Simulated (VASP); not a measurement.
Input of a VASP 6.6.1 run:

INCAR

```
SYSTEM = Nb
ALGO = Normal ; EDIFF = 1E-8
ENCUT = 520 ; GGA = PE
ISIF = 2 ; ISMEAR = -1
LASPH = .True. ; LCHARG = .False.
LEFG = .True. ; LREAL = .False.
LWAVE = .False. ; NBANDS = 12
NELM = 100 ; PREC = Accurate
SIGMA = 0.08
```

The input KPOINTS:

```
k-points
0
Gamma
  16 16 16
  0 0 0
```

File POSCAR:

```
Nb
1.0
   -1.6549121188      1.6549121188      1.6549121188
    1.6549121188     -1.6549121188      1.6549121188
    1.6549121188      1.6549121188     -1.6549121188
Nb
1
Direct
    0.0000000000      0.0000000000      0.0000000000
```

Potentials or basis: VASP PAW PBE potentials, release 64 (Nb_sv).

Launch:

```console
$ cat potpaw_PBE.64/Nb_sv/POTCAR > POTCAR
$ mpirun -np 1 vasp_std > vasp.out
```

Question: What does it give for the pressure?

Answer: -0.3 GPa.

Caveat: without QUAD_EFG the Cq values of the log hold for a quadrupole moment of 1 mb, not for the nuclei.

Run time: the VASP run behind this needed 12 s of wall time on one MPI rank of Intel Xeon 6975P-C (Granite Rapids). The host was shared with other jobs, which can slow a run.
